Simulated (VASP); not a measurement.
# Si (Fd-3m) in VASP: a series of runs

The runs below take Si through single point, with LDA.

Everything below comes from runs of VASP 6.6.1. Logs are shortened: lines on timing, memory, paths and dates and some standing lists are left out, and cuts for length are marked.

### 1 The cell of the first run

It takes space group Fd-3m (No. 227, cubic). Conventional cell: a = 5.401 Å, b = 5.401 Å, c = 5.401 Å, α = 90.00°, β = 90.00°, γ = 90.00°. Within 3.1 Å of Si (site symmetry -43m) lie 4 Si at 2.34 Å.

### 2 Single point, LDA

The input, INCAR:

```
SYSTEM = Si
PREC = Accurate ; ENCUT = 500
EDIFF = 1E-6 ; ISMEAR = 0
SIGMA = 0.02 ; LREAL = .FALSE.
LASPH = .TRUE. ; NELM = 120
ALGO = Normal ; ISIF = 2
LWAVE = .FALSE. ; LCHARG = .FALSE.
GGA = CA ; NBANDS = 11
GGA_COMPAT = .FALSE.
```

The input, KPOINTS:

```
regular mesh
0
G
  12 12 12
  0 0 0
```

The input, POSCAR:

```
Si
1.0
    0.0000000000      2.7007329053      2.7007329053
    2.7007329053      0.0000000000      2.7007329053
    2.7007329053      2.7007329053      0.0000000000
Si
2
Direct
    0.0000000000      0.0000000000      0.0000000000
    0.2500000000      0.2500000000      0.2500000000
```

Potentials or basis: VASP PAW LDA potentials, release 64 (Si).

Command:

```console
cat potpaw_LDA.64/Si/POTCAR > POTCAR
mpirun -np 1 vasp_std > vasp.out
```

OUTCAR:

```text
SYSTEM = Si
   PREC = Accurate
   ENCUT = 500
   EDIFF = 1E-6
   ISMEAR = 0
   LREAL = .FALSE.
   LASPH = .TRUE.
   NELM = 120
   ISIF = 2
   GGA = CA

 ion  position               nearest neighbor table
   1  0.000  0.000  0.000-   2 2.34   2 2.34   2 2.34   2 2.34
   2  0.250  0.250  0.250-   1 2.34   1 2.34   1 2.34   1 2.34

  LATTYP: Found a face centered cubic cell.
 ALAT       =     5.4014658106

  Lattice vectors:

 A1 = (   0.0000000000,   2.7007329053,   2.7007329053)
 A2 = (   2.7007329053,   0.0000000000,   2.7007329053)
 A3 = (   2.7007329053,   2.7007329053,   0.0000000000)

Analysis of symmetry for initial positions (statically):
=====================================================================
 Subroutine PRICEL returns:
 Original cell was already a primitive cell.

 Routine SETGRP: Setting up the symmetry group for a
 face centered cubic supercell.

 Subroutine GETGRP returns: Found 48 space group operations
 (whereof 24 operations were pure point group operations)
 out of a pool of 48 trial point group operations.

The static configuration has the point symmetry T_d .
 The point group associated with its full space group is O_h .

Analysis of symmetry for dynamics (positions and initial velocities):
=====================================================================
 Subroutine PRICEL returns:
 Original cell was already a primitive cell.

 Routine SETGRP: Setting up the symmetry group for a
 face centered cubic supercell.

 Subroutine GETGRP returns: Found 48 space group operations
 (whereof 24 operations were pure point group operations)
 out of a pool of 48 trial point group operations.

The dynamic configuration has the point symmetry T_d .
 The point group associated with its full space group is O_h .

 Subroutine INISYM returns: Found 48 space group operations
 (whereof 24 operations are pure point group operations),
 and found     1 'primitive' translations

----------------------------------------------------------------------------------------

                                     Primitive cell

  volume of cell :      39.3981

  direct lattice vectors                    reciprocal lattice vectors
     0.000000000  2.700732905  2.700732905    -0.185134931  0.185134931  0.185134931
     2.700732905  0.000000000  2.700732905     0.185134931 -0.185134931  0.185134931
     2.700732905  2.700732905  0.000000000     0.185134931  0.185134931 -0.185134931

  length of vectors
     3.819413103  3.819413103  3.819413103     0.320663107  0.320663107  0.320663107

  position of ions in fractional coordinates (direct lattice)
     0.000000000  0.000000000  0.000000000
     0.250000000  0.250000000  0.250000000

  ion indices of the primitive-cell ions
   primitive index   ion index
                 1           1
                 2           2

----------------------------------------------------------------------------------------

 KPOINTS: regular mesh

Automatic generation of k-mesh.
 Grid dimensions read from file:
 generate k-points for:   12   12   12

 Generating k-lattice:

  Cartesian coordinates                     Fractional coordinates (reciprocal lattice)
    -0.015427911  0.015427911  0.015427911     0.083333333  0.000000000  0.000000000
     0.015427911 -0.015427911  0.015427911     0.000000000  0.083333333  0.000000000
     0.015427911  0.015427911 -0.015427911     0.000000000  0.000000000  0.083333333

  Length of vectors
     0.026721926  0.026721926  0.026721926

  Shift w.r.t. Gamma in fractional coordinates (k-lattice)
     0.000000000  0.000000000  0.000000000

 Subroutine IBZKPT returns following result:
 ===========================================

 Found     72 irreducible k-points:

 Following reciprocal coordinates:
            Coordinates               Weight
  0.000000  0.000000  0.000000      1.000000
  0.083333  0.000000  0.000000      8.000000
  0.166667  0.000000  0.000000      8.000000
  0.250000  0.000000  0.000000      8.000000
  0.333333  0.000000  0.000000      8.000000
  0.416667  0.000000  0.000000      8.000000
[... 16 lines left out ...]
  0.500000  0.166667  0.000000     24.000000
 -0.416667  0.166667  0.000000     24.000000
 [... further k-points ...]
   k-points           NKPTS =     72   k-points in BZ     NKDIM =     72   number of bands    NBANDS=     11
   number of dos      NEDOS =    301   number of ions     NIONS =      2
   total plane-waves  NPLWV =  21952
   dimension x,y,z NGX =    28 NGY =   28 NGZ =   28
   dimension x,y,z NGXF=    56 NGYF=   56 NGZF=   56
   ions per type =               2
   NGX,Y,Z   is equivalent  to a cutoff of  12.19, 12.19, 12.19 a.u.
   NGXF,Y,Z  is equivalent  to a cutoff of  24.37, 24.37, 24.37 a.u.
 SYSTEM =  Si
   PREC   = accura    normal or accurate (medium, high low for compatibility)
   ISTART =      0    job   : 0-new  1-cont  2-samecut
   ICHARG =      2    charge: 1-file 2-atom 10-const
   ISPIN  =      1    spin polarized calculation?
   LNONCOLLINEAR =      F non collinear calculations
   LSORBIT =      F    spin-orbit coupling
   LASPH  =      T    aspherical Exc in radial PAW
   ENCUT  =  500.0 eV  36.75 Ry    6.06 a.u.   6.96  6.96  6.96*2*pi/ulx,y,z
   NELM   =    120;   NELMIN=  2; NELMDL= -5     # of ELM steps
   EDIFF  = 0.1E-05   stopping-criterion for ELM
   LREAL  =      F    real-space projection
   EDIFFG = 0.1E-04   stopping-criterion for IOM
   NSW    =      0    number of steps for IOM
   IBRION =     -1    ionic relax: 0-MD 1-quasi-New 2-CG
   NFREE  =      0    steps in history (QN), initial steepest desc. (CG)
   ISIF   =      2    stress and relaxation
   ISYM   =      2    0-nonsym 1-usesym 2-fastsym
   POTIM  = 0.5000    time-step for ionic-motion
   TEBEG  =    0.0;   TEEND  =   0.0 temperature during run
   PSTRESS=    0.0 pullay stress
   NELECT =       8.0000    total number of electrons
   NUPDOWN=      -1.0000    fix difference up-down
   EMIN   =  10.00;   EMAX   =-10.00  energy-range for DOS
   EFERMI =   0.00;   METHOD = LEGACY
   ISMEAR =     0;   SIGMA  =   0.02  broadening in eV -4-tet -1-fermi 0-gaus
   EFERMI_NEDOS =   21; number of points for ismear=-14 and -15
   IALGO  =     38    algorithm
   IMIX   =      4    mixing-type and parameters
     AMIX     =   0.40;   BMIX     =  1.00
     AMIX_MAG =   1.60;   BMIX_MAG =  1.00
  volume/ion in A,a.u.               =      19.70       132.94
  Fermi-wavevector in a.u.,A,eV,Ry     =   0.962232  1.818355 12.597508  0.925891
  Thomas-Fermi vector in A             =   2.091673
   LORBIT       =      0    0 simple, 1 ext, 2 COOP (PROOUT), +10 PAW based schemes
   GGA     = CA    functional components
   LHFCALC =     F    Hartree Fock is set to
   AEXX    =    0.0000 exact exchange contribution
   IVDW    =     0    specifies the selected vdW correction
   LEPSILON=     F    determine dielectric tensor
   LRPA    =     F    only Hartree local field effects (RPA)
 non-spin polarized calculation
 Gauss-broadening in eV      SIGMA  =   0.02
  energy-cutoff  :      500.00
  volume of cell :       39.40
 maximum number of plane-waves:      1018
   NGX = 13   NGY = 13   NGZ = 13

 number of electron       8.0000001 magnetization

 Free energy of the ion-electron system (eV)
  ---------------------------------------------------
  ext. energy  EPLUGINS =         0.00000000
  ---------------------------------------------------
  free energy    TOTEN  =       -11.91969764 eV

  energy without entropy =      -11.91969764  energy(sigma->0) =      -11.91969764

 E-fermi :   6.0960     XC(G=0):  -9.6668

 val. band max:        5.9359404828   @ k =   0.0000   0.0000   0.0000
 cond. band min:       6.3775089318   @ k =   0.4167   0.4167   0.0000
 fundamental gap:      0.4415684490
 Fermi energy:         6.0959740766

 k-point     1 :       0.0000    0.0000    0.0000
  band No.  band energies     occupation
      1      -6.1325      2.00000
      2       5.9359      2.00000
      3       5.9359      2.00000
      4       5.9359      2.00000
      5       8.4670      0.00000
      6       8.4670      0.00000
      7       8.4670      0.00000
      8       9.3313      0.00000
      9      13.6722      0.00000
     10      13.6722      0.00000
     11      13.6827      0.00000

 k-point     2 :       0.0833    0.0000    0.0000
  band No.  band energies     occupation
      1      -6.0402      2.00000
      2       5.0670      2.00000
      3       5.7893      2.00000
      4       5.7893      2.00000
      5       8.5134      0.00000
      6       8.6821      0.00000
      7       8.6821      0.00000
      8       9.9863      0.00000
      9      13.3857      0.00000
     10      13.3857      0.00000
     11      14.0819      0.00000

 k-point     3 :       0.1667    0.0000    0.0000
  band No.  band energies     occupation
      1      -5.7661      2.00000
      2       3.5279      2.00000
      3       5.4784      2.00000
      4       5.4784      2.00000
      5       8.2503      0.00000
      6       9.1221      0.00000
      7       9.1221      0.00000
      8      11.3952      0.00000
      9      12.9992      0.00000
     10      12.9992      0.00000
     11      14.8516      0.00000

 k-point     4 :       0.2500    0.0000    0.0000
  band No.  band energies     occupation
      1      -5.3207      2.00000
      2       1.9636      2.00000
      3       5.1666      2.00000
      4       5.1666      2.00000
      5       7.9209      0.00000
      6       9.4120      0.00000
      7       9.4120      0.00000
      8      12.8334      0.00000
      9      13.1058      0.00000
     10      13.1058      0.00000
     11      14.7672      0.00000

 k-point     5 :       0.3333    0.0000    0.0000
  band No.  band energies     occupation
      1      -4.7334      2.00000
      2       0.5377      2.00000
      3       4.9251      2.00000
      4       4.9251      2.00000
      5       7.6511      0.00000
      6       9.4008      0.00000
      7       9.4008      0.00000
      8      13.6759      0.00000
      9      13.9056      0.00000
     10      13.9056      0.00000
     11      14.9723      0.00000
[... 211 lines left out ...]
 k-point    21 :       0.3333    0.1667    0.0000
  band No.  band energies     occupation
      1      -4.8137      2.00000
      2       1.4653      2.00000
      3       3.9062      2.00000
      4       4.1613      2.00000
      5       7.8196      0.00000
      6       9.9543      0.00000
      7      10.4118      0.00000
      8      10.9948      0.00000
      9      15.0176      0.00000
     10      15.0872      0.00000
     11      16.2356      0.00000

 k-point    22 :       0.4167    0.1667    0.0000
  band No.  band energies     occupation
      1      -4.1945      2.00000
      2       0.2096      2.00000
      3       3.4597      2.00000
      4       4.0782      2.00000
      5       7.8592      0.00000
      6      10.1669      0.00000
      7      10.8038      0.00000
      8      10.9254      0.00000
      9      15.7212      0.00000
     10      16.1401      0.00000
     11      16.7694      0.00000

 k-point    23 :       0.5000    0.1667    0.0000
  band No.  band energies     occupation
      1      -3.5960      2.00000
      2      -0.7450      2.00000
      3       3.1092      2.00000
      4       4.1346      2.00000
      5       7.8916      0.00000
      6      10.0113      0.00000
      7      10.5231      0.00000
      8      12.3122      0.00000
      9      15.2565      0.00000
     10      16.4170      0.00000
     11      17.6818      0.00000

 k-point    24 :      -0.4167    0.1667    0.0000
  band No.  band energies     occupation
      1      -3.4773      2.00000
      2      -0.9098      2.00000
      3       2.8900      2.00000
      4       4.3229      2.00000
      5       8.0445      0.00000
      6       9.9555      0.00000
      7      10.2933      0.00000
      8      13.8706      0.00000
      9      14.4281      0.00000
     10      14.7106      0.00000
     11      17.0343      0.00000

 [... further k-points ...]
[... 5 lines left out ...]
  --------------------------------------------------------------------------------------
  -------------------------------------------------------------------------------------
  Total        0.0178120      0.0178120      0.0178120      0.0000000      0.0000000      0.0000000
  in kB        0.7243490      0.7243490      0.7243490      0.0000000      0.0000000      0.0000000
  external PRESSURE =       0.7243490 kB  Pullay stress =       0.0000000 kB

 VOLUME and BASIS-vectors are now :
 -----------------------------------------------------------------------------
  energy-cutoff  :      500.00
  volume of cell :       39.40
      direct lattice vectors                 reciprocal lattice vectors
     0.000000000  2.700732905  2.700732905    -0.185134931  0.185134931  0.185134931
     2.700732905  0.000000000  2.700732905     0.185134931 -0.185134931  0.185134931
     2.700732905  2.700732905  0.000000000     0.185134931  0.185134931 -0.185134931

 POSITION                                       TOTAL-FORCE (eV/Angst)
 -----------------------------------------------------------------------------------
      0.00000      0.00000      0.00000        -0.000000     -0.000000     -0.000000
      1.35037      1.35037      1.35037         0.000000      0.000000      0.000000
 -----------------------------------------------------------------------------------
    total drift:                                0.000000      0.000000     -0.000000

  FREE ENERGIE OF THE ION-ELECTRON SYSTEM (eV)
  ---------------------------------------------------
  free  energy   TOTEN  =       -11.9196976405 eV

  energy  without entropy=      -11.9196976405  energy(sigma->0) =      -11.91969764
```

It took 18 s on 1 thread of Intel Xeon (Emerald Rapids), shared host; peak memory 0.14 GiB.

What came out:

* Free energy: -11.9197 eV
* Pressure: 0.1 GPa
* Band gap on the k mesh: 0.44 eV (least direct gap 2.53 eV)

Levels at points of the mesh, in eV from the valence-band top:
```tsv
k point	band 1	band 2	band 3	band 4	band 5	band 6	band 7	band 8
(0.00, 0.00, 0.00)	-12.07	0.00	0.00	0.00	2.53	2.53	2.53	3.40
(0.50, 0.00, 0.00)	-9.69	-7.07	-1.21	-1.21	1.49	3.29	3.29	7.54
(0.50, 0.50, 0.00)	-7.87	-7.87	-2.90	-2.90	0.57	0.57	10.12	10.12
```

A k mesh can miss the band edges.

### 3 Single point, LDA

The input, INCAR:

```
ALGO = Normal ; EDIFF = 1E-6
ENCUT = 500 ; GGA_COMPAT = F
ISIF = 2 ; ISMEAR = 0
LASPH = T ; LCHARG = F
LREAL = F ; LWAVE = F
NBANDS = 11 ; NELM = 120
PREC = Accurate ; SIGMA = 0.02
```

The input, KPOINTS:

```
k-points
0
Gamma
  12 12 12
```

POSCAR is that of step 2.

Potentials or basis: VASP PAW LDA potentials, release 64 (Si).

Command:

```console
cat potpaw_LDA.64/Si/POTCAR > POTCAR
mpirun -np 1 vasp_std > vasp.out
```

It took 14 s on 1 thread of Intel Xeon 8481C, shared host; peak memory 0.15 GiB.

The run converged. Its results:

* Free energy: -11.9197 eV
* Pressure: 0.1 GPa
* Band gap on the k mesh: 0.44 eV (least direct gap 2.53 eV)

Levels at points of the mesh, in eV from the valence-band top:
| k point | band 1 | band 2 | band 3 | band 4 | band 5 | band 6 | band 7 | band 8 | band 9 |
| --- | --- | --- | --- | --- | --- | --- | --- | --- | --- |
| (0.00, 0.00, 0.00) | -12.07 | 0.00 | 0.00 | 0.00 | 2.53 | 2.53 | 2.53 | 3.40 | 7.74 |
| (0.50, 0.00, 0.00) | -9.69 | -7.07 | -1.21 | -1.21 | 1.49 | 3.29 | 3.29 | 7.54 | 10.56 |
| (0.50, 0.50, 0.00) | -7.87 | -7.87 | -2.90 | -2.90 | 0.57 | 0.57 | 10.12 | 10.12 | 10.97 |

A k mesh can miss the band edges.
